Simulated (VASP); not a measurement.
# ZnO in VASP: further runs

ZnO is run at these levels: HSE06, r2SCAN; tasks: single point.

All numbers are computed with VASP 6.6.1; they aren't measurements. Logs are shortened: lines on timing, memory, paths and dates and some standing lists are left out, and cuts for length are marked.

### Step 1. The cell of the first run

The structure is cubic, space group Fm-3m (No. 225). The conventional cell has a = 4.268 Å, b = 4.268 Å, c = 4.268 Å, α = 90.00°, β = 90.00°, γ = 90.00°. Zn (site symmetry m-3m) has 6 O at 2.13 Å within 2.8 Å. O (site symmetry m-3m) has 6 Zn at 2.13 Å within 2.8 Å.

### Step 2. Single point, HSE06

File POSCAR:

```
ZnO
1.0
    0.0000000000      2.1337703864      2.1337703864
    2.1337703864      0.0000000000      2.1337703864
    2.1337703864      2.1337703864      0.0000000000
Zn O
1 1
Direct
    0.0000000000      0.0000000000      0.0000000000
    0.5000000000      0.5000000000      0.5000000000
```

File INCAR.step1:

```
SYSTEM = ZnO
PREC = Accurate ; ENCUT = 520
EDIFF = 1E-5 ; ISMEAR = 0
SIGMA = 0.01 ; LREAL = .FALSE.
LASPH = .TRUE. ; NELM = 120
ALGO = Normal ; ISIF = 2
LWAVE = .TRUE. ; GGA = PE
NBANDS = 16 ; GGA_COMPAT = .FALSE.
KPAR = 4
```

File INCAR.step2:

```
SYSTEM = ZnO
PREC = Accurate ; ENCUT = 520
EDIFF = 1E-6 ; ISMEAR = 0
SIGMA = 0.01 ; LREAL = .FALSE.
LASPH = .TRUE. ; NELM = 120
ALGO = Normal ; ISIF = 2
LWAVE = .FALSE. ; LCHARG = .TRUE.
GGA = PE ; LHFCALC = .TRUE.
HFSCREEN = 0.2079 ; PRECFOCK = Normal
LVHAR = .TRUE. ; ISTART = 1
NBANDS = 16 ; GGA_COMPAT = .FALSE.
KPAR = 4
```

File KPOINTS:

```
Automatic mesh
0
G
  8 8 8
  0 0 0
```

Potentials or basis: VASP PAW PBE potentials, release 64 (Zn, O).

Launch:

```bash
$ cat potpaw_PBE.64/Zn/POTCAR potpaw_PBE.64/O/POTCAR > POTCAR
$ cp INCAR.step1 INCAR
$ mpirun -np 4 vasp_std > vasp.out
$ cp INCAR.step2 INCAR
$ mpirun -np 4 vasp_std > vasp.out
```

OUTCAR:

```text
SYSTEM = ZnO
   PREC = Accurate
   ENCUT = 520
   EDIFF = 1E-6
   ISMEAR = 0
   LREAL = .FALSE.
   LASPH = .TRUE.
   NELM = 120
   ISIF = 2
   GGA = PE
   LHFCALC = .TRUE.
   HFSCREEN = 0.2079
   PRECFOCK = Normal
   ISTART = 1

 ion  position               nearest neighbor table
   1  0.000  0.000  0.000-   2 2.13   2 2.13   2 2.13   2 2.13   2 2.13   2 2.13
   2  0.500  0.500  0.500-   1 2.13   1 2.13   1 2.13   1 2.13   1 2.13   1 2.13

  LATTYP: Found a face centered cubic cell.
 ALAT       =     4.2675407728

  Lattice vectors:

 A1 = (   0.0000000000,   2.1337703864,   2.1337703864)
 A2 = (   2.1337703864,   0.0000000000,   2.1337703864)
 A3 = (   2.1337703864,   2.1337703864,   0.0000000000)

Analysis of symmetry for initial positions (statically):
=====================================================================
 Subroutine PRICEL returns:
 Original cell was already a primitive cell.

 Routine SETGRP: Setting up the symmetry group for a
 face centered cubic supercell.

 Subroutine GETGRP returns: Found 48 space group operations
 (whereof 48 operations were pure point group operations)
 out of a pool of 48 trial point group operations.

The static configuration has the point symmetry O_h .

Analysis of symmetry for dynamics (positions and initial velocities):
=====================================================================
 Subroutine PRICEL returns:
 Original cell was already a primitive cell.

 Routine SETGRP: Setting up the symmetry group for a
 face centered cubic supercell.

 Subroutine GETGRP returns: Found 48 space group operations
 (whereof 48 operations were pure point group operations)
 out of a pool of 48 trial point group operations.

The dynamic configuration has the point symmetry O_h .

 Subroutine INISYM returns: Found 48 space group operations
 (whereof 48 operations are pure point group operations),
 and found     1 'primitive' translations

----------------------------------------------------------------------------------------

                                     Primitive cell

  volume of cell :      19.4300

  direct lattice vectors                    reciprocal lattice vectors
     0.000000000  2.133770386  2.133770386    -0.234326994  0.234326994  0.234326994
     2.133770386  0.000000000  2.133770386     0.234326994 -0.234326994  0.234326994
     2.133770386  2.133770386  0.000000000     0.234326994  0.234326994 -0.234326994

  length of vectors
     3.017607019  3.017607019  3.017607019     0.405866259  0.405866259  0.405866259

  position of ions in fractional coordinates (direct lattice)
     0.000000000  0.000000000  0.000000000
     0.500000000  0.500000000  0.500000000

  ion indices of the primitive-cell ions
   primitive index   ion index
                 1           1
                 2           2

----------------------------------------------------------------------------------------

 KPOINTS: Automatic mesh

Automatic generation of k-mesh.
 Grid dimensions read from file:
 generate k-points for:    8    8    8

 Generating k-lattice:

  Cartesian coordinates                     Fractional coordinates (reciprocal lattice)
    -0.029290874  0.029290874  0.029290874     0.125000000  0.000000000  0.000000000
     0.029290874 -0.029290874  0.029290874     0.000000000  0.125000000  0.000000000
     0.029290874  0.029290874 -0.029290874     0.000000000  0.000000000  0.125000000

  Length of vectors
     0.050733282  0.050733282  0.050733282

  Shift w.r.t. Gamma in fractional coordinates (k-lattice)
     0.000000000  0.000000000  0.000000000

 Subroutine IBZKPT returns following result:
 ===========================================

 Found     29 irreducible k-points:

 Following reciprocal coordinates:
            Coordinates               Weight
  0.000000  0.000000  0.000000      1.000000
  0.125000  0.000000  0.000000      8.000000
  0.250000  0.000000  0.000000      8.000000
  0.375000  0.000000  0.000000      8.000000
  0.500000  0.000000  0.000000      4.000000
  0.125000  0.125000  0.000000      6.000000
[... 16 lines left out ...]
  0.500000  0.250000  0.125000     48.000000
 -0.375000  0.250000  0.125000     24.000000
 [... further k-points ...]
   k-points           NKPTS =     29   k-points in BZ     NKDIM =    512   number of bands    NBANDS=     16
   number of dos      NEDOS =    301   number of ions     NIONS =      2
   total plane-waves  NPLWV =  13824
   dimension x,y,z NGX =    24 NGY =   24 NGZ =   24
   dimension x,y,z NGXF=    48 NGYF=   48 NGZF=   48
   ions per type =               1   1
   NGX,Y,Z   is equivalent  to a cutoff of  13.22, 13.22, 13.22 a.u.
   NGXF,Y,Z  is equivalent  to a cutoff of  26.44, 26.44, 26.44 a.u.
 SYSTEM =  ZnO
   PREC   = accura    normal or accurate (medium, high low for compatibility)
   ISTART =      1    job   : 0-new  1-cont  2-samecut
   ICHARG =      0    charge: 1-file 2-atom 10-const
   ISPIN  =      1    spin polarized calculation?
   LNONCOLLINEAR =      F non collinear calculations
   LSORBIT =      F    spin-orbit coupling
   LASPH  =      T    aspherical Exc in radial PAW
   ENCUT  =  520.0 eV  38.22 Ry    6.18 a.u.   5.61  5.61  5.61*2*pi/ulx,y,z
   NELM   =    120;   NELMIN=  2; NELMDL=  0     # of ELM steps
   EDIFF  = 0.1E-05   stopping-criterion for ELM
   LREAL  =      F    real-space projection
   EDIFFG = 0.1E-04   stopping-criterion for IOM
   NSW    =      0    number of steps for IOM
   IBRION =     -1    ionic relax: 0-MD 1-quasi-New 2-CG
   NFREE  =      0    steps in history (QN), initial steepest desc. (CG)
   ISIF   =      2    stress and relaxation
   ISYM   =      3    0-nonsym 1-usesym 2-fastsym
   POTIM  = 0.5000    time-step for ionic-motion
   TEBEG  =    0.0;   TEEND  =   0.0 temperature during run
   PSTRESS=    0.0 pullay stress
   NELECT =      18.0000    total number of electrons
   NUPDOWN=      -1.0000    fix difference up-down
   EMIN   =  10.00;   EMAX   =-10.00  energy-range for DOS
   EFERMI =   0.00;   METHOD = LEGACY
   ISMEAR =     0;   SIGMA  =   0.01  broadening in eV -4-tet -1-fermi 0-gaus
   EFERMI_NEDOS =   21; number of points for ismear=-14 and -15
   IALGO  =     38    algorithm
   IMIX   =      1    mixing-type and parameters
     AMIX     =   0.40;   BMIX     =  1.00
     AMIX_MAG =   1.60;   BMIX_MAG =  1.00
  volume/ion in A,a.u.               =       9.72        65.56
  Fermi-wavevector in a.u.,A,eV,Ry     =   1.595908  3.015830 34.653003  2.546924
  Thomas-Fermi vector in A             =   2.693754
   LORBIT       =      0    0 simple, 1 ext, 2 COOP (PROOUT), +10 PAW based schemes
   GGA     = PE    functional components
   LHFCALC =     T    Hartree Fock is set to
   PRECFOCK=normal    Normal, Fast or Accurate (Low or Medium for compatibility)
   ENCUT4O =  -1.0   cutoff for four orbital integrals eV
   NKREDX  =     1    reduce k-point grid by
   NKREDY  =     1    reduce k-point grid by
   NKREDZ  =     1    reduce k-point grid by
   AEXX    =    0.2500 exact exchange contribution
   HFSCREEN=    0.2079 screening length (either q_TF or 0.3 A-1)
   HFSCREENC=   0.2079 screening length for correlation (either q_TF or 0.3 A-1)
   ENCUTFOCK=  -1.0 apply spherical cutoff to Coloumb kernel
   IVDW    =     0    specifies the selected vdW correction
   LEPSILON=     F    determine dielectric tensor
   LRPA    =     F    only Hartree local field effects (RPA)
 non-spin polarized calculation
 Gauss-broadening in eV      SIGMA  =   0.01
  energy-cutoff  :      520.00
  volume of cell :       19.43
 maximum number of plane-waves:       544
 NGX is ok and might be reduce to    24

 number of electron      18.0000003 magnetization

 Free energy of the ion-electron system (eV)
  ---------------------------------------------------
  ext. energy  EPLUGINS =         0.00000000
  ---------------------------------------------------
  free energy    TOTEN  =       -11.09625659 eV

  energy without entropy =      -11.09625659  energy(sigma->0) =      -11.09625659

 E-fermi :   1.5981     XC(G=0): -10.0563

 val. band max:        1.5235055284   @ k =   0.5000   0.0000   0.0000
 cond. band min:       4.1951532615   @ k =   0.0000   0.0000   0.0000
 fundamental gap:      2.6716477331
 Fermi energy:         1.5980819028

 k-point     1 :       0.0000    0.0000    0.0000
  band No.  band energies     occupation
      1     -18.5909      2.00000
      2      -4.4416      2.00000
      3      -4.4416      2.00000
      4      -4.4416      2.00000
      5      -4.3144      2.00000
      6      -4.3144      2.00000
[... 8 lines left out ...]
     15      23.7661      0.00000
     16      23.7661      0.00000

 k-point     2 :       0.1250    0.0000    0.0000
  band No.  band energies     occupation
      1     -18.4102      2.00000
      2      -4.5432      2.00000
      3      -4.5209      2.00000
      4      -4.5209      2.00000
      5      -4.3573      2.00000
      6      -4.3573      2.00000
[... 8 lines left out ...]
     15      23.6136      0.00000
     16      23.6136      0.00000

 k-point     3 :       0.2500    0.0000    0.0000
  band No.  band energies     occupation
      1     -17.9380      2.00000
      2      -5.0499      2.00000
      3      -4.8936      2.00000
      4      -4.8936      2.00000
      5      -4.2274      2.00000
      6      -4.2274      2.00000
[... 8 lines left out ...]
     15      24.8500      0.00000
     16      24.8501      0.00000

 k-point     4 :       0.3750    0.0000    0.0000
  band No.  band energies     occupation
      1     -17.4000      2.00000
      2      -5.9866      2.00000
      3      -5.2240      2.00000
      4      -5.2240      2.00000
      5      -4.0867      2.00000
      6      -4.0867      2.00000
[... 8 lines left out ...]
     15      27.0329      0.00000
     16      27.0329      0.00000
[... 324 lines left out ...]
 k-point    22 :       0.3750    0.2500    0.1250
  band No.  band energies     occupation
      1     -17.6254      2.00000
      2      -5.4785      2.00000
      3      -4.8418      2.00000
      4      -4.7524      2.00000
      5      -4.2468      2.00000
      6      -4.0729      2.00000
[... 8 lines left out ...]
     15      28.1975      0.00000
     16      28.3774      0.00000

 k-point    23 :       0.5000    0.2500    0.1250
  band No.  band energies     occupation
      1     -17.2256      2.00000
      2      -5.7086      2.00000
      3      -5.1324      2.00000
      4      -4.9231      2.00000
      5      -4.1309      2.00000
      6      -3.9996      2.00000
[... 8 lines left out ...]
     15      27.3899      0.00000
     16      29.5049      0.00000

 k-point    24 :      -0.3750    0.2500    0.1250
  band No.  band energies     occupation
      1     -17.0485      2.00000
      2      -5.8112      2.00000
      3      -5.1357      2.00000
      4      -5.1303      2.00000
      5      -4.0495      2.00000
      6      -4.0154      2.00000
[... 8 lines left out ...]
     15      25.6293      0.00000
     16      30.3177      0.00000

 [... further k-points ...]

------------------------ aborting loop because EDIFF is reached ----------------------------------------

  FORCE on cell =-STRESS in cart. coord.  units (eV):
  Direction    XX          YY          ZZ          XY          YZ          ZX
  --------------------------------------------------------------------------------------
  -------------------------------------------------------------------------------------
  Total        0.2911125      0.2911125      0.2911125      0.0000000      0.0000000     -0.0000000
  in kB       24.0048159     24.0048159     24.0048159      0.0000000      0.0000000     -0.0000000
  external PRESSURE =      24.0048159 kB  Pullay stress =       0.0000000 kB

 VOLUME and BASIS-vectors are now :
 -----------------------------------------------------------------------------
  energy-cutoff  :      520.00
  volume of cell :       19.43
      direct lattice vectors                 reciprocal lattice vectors
     0.000000000  2.133770386  2.133770386    -0.234326994  0.234326994  0.234326994
     2.133770386  0.000000000  2.133770386     0.234326994 -0.234326994  0.234326994
     2.133770386  2.133770386  0.000000000     0.234326994  0.234326994 -0.234326994

 POSITION                                       TOTAL-FORCE (eV/Angst)
 -----------------------------------------------------------------------------------
      0.00000      0.00000      0.00000        -0.000000      0.000000     -0.000000
      2.13377      2.13377      2.13377         0.000000      0.000000      0.000000
 -----------------------------------------------------------------------------------
    total drift:                                0.000038      0.000130      0.000095

  FREE ENERGIE OF THE ION-ELECTRON SYSTEM (eV)
  ---------------------------------------------------
  free  energy   TOTEN  =       -11.0962565918 eV

  energy  without entropy=      -11.0962565918  energy(sigma->0) =      -11.09625659
```

Run time: 31 min. Hardware: 4 MPI ranks of Intel Xeon Platinum 8259CL at 2.50GHz (Skylake/Cascade Lake), shared host; peak memory 0.24 GiB.

What came out:

```yaml
Free_energy: -11.0963 eV
Pressure: 2.4 GPa
Band_gap_on_the_k_mesh: 2.67 eV (least direct gap 3.91 eV)
```

Levels at points of the mesh, in eV from the valence-band top:
| k point | band 7 | band 8 | band 9 | band 10 | band 11 | band 12 |
| --- | --- | --- | --- | --- | --- | --- |
| (0.00, 0.00, 0.00) | -1.24 | -1.24 | -1.24 | 2.67 | 20.07 | 20.07 |
| (0.50, 0.00, 0.00) | -4.32 | 0.00 | 0.00 | 7.25 | 11.66 | 15.05 |
| (0.50, 0.50, 0.00) | -5.15 | -2.82 | -2.82 | 6.37 | 13.02 | 13.08 |

Caveat: the structure was generated, so it needn't be the stable form of ZnO; the PAW data sets were made with another functional, which shifts forces and pressure a little.

[end of part 1 of 3]
